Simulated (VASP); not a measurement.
Wanted: the native input for a VASP 6.6.1 run.

```yaml
Task: relaxation of cell and atoms
Functional: RPBE
Potentials_or_basis: VASP PAW PBE potentials, release 64 (Ni)
Cutoff: 600 eV
k_mesh: 9 × 9 × 13
Occupations: fermi-dirac, width 0.1 eV
Spin: no spin polarisation
Dipole_correction: no
Further_INCAR_settings: ALGO = Normal; EDIFF = 1e-07; IBRION = 2; EDIFFG = -0.01; NSW = 80; ISIF = 3
```

The structure of Ni lies in POSCAR:

```
Ni
1.0
    3.9540713024      0.0000000000      0.0000000000
   -1.9770356512      3.4243261962      0.0000000000
    0.0000000000      0.0000000000      2.4238457083
Ni
3
Direct
    0.0000000000      0.0000000000      0.0000000000
    0.3333333333      0.6666666667      0.5000000000
    0.6666666667      0.3333333333      0.5000000000
```

The input as run:

INCAR

```
SYSTEM = Ni
PREC = Accurate ; ENCUT = 600
EDIFF = 1E-7 ; ISMEAR = -1
SIGMA = 0.1 ; LREAL = .FALSE.
LASPH = .TRUE. ; NELM = 80
ALGO = Normal ; ISIF = 3
LWAVE = .FALSE. ; LCHARG = .FALSE.
GGA = RP ; IBRION = 2
NSW = 80 ; EDIFFG = -0.01
```

KPOINTS

```
regular mesh
0
G
  9 9 13
  0 0 0
```

Potentials or basis: VASP PAW PBE potentials, release 64 (Ni).

Command:

```sh
$ cat potpaw_PBE.64/Ni/POTCAR > POTCAR
$ mpirun -np 1 vasp_std > vasp.out
```

It gave:

```yaml
Relaxed_volume: 11.40 Å³/atom
Relaxed_cell: a = 4.033 Å, b = 4.033 Å, c = 2.428 Å, α = 90.00°, β = 90.00°, γ = 120.00°
Space_group_after_relaxing_to_0.05_Å: P6/mmm (No. 191)
Energy_gained_by_relaxing: 13.4 meV/atom
Ionic_steps: 4
Pressure_after_relaxing: 0.0 GPa
Band_gap_on_the_k_mesh: zero (band 15 reaches 9.08 eV, above the bottom of band 16 at 8.55 eV)
```

Caveat: the PAW data sets were made with another functional, which shifts forces and pressure a little; the run has no spin polarisation.

Wall time 2.5 min on 1 thread of AMD EPYC 7R13, with other jobs on the host, peak memory 0.19 GiB.
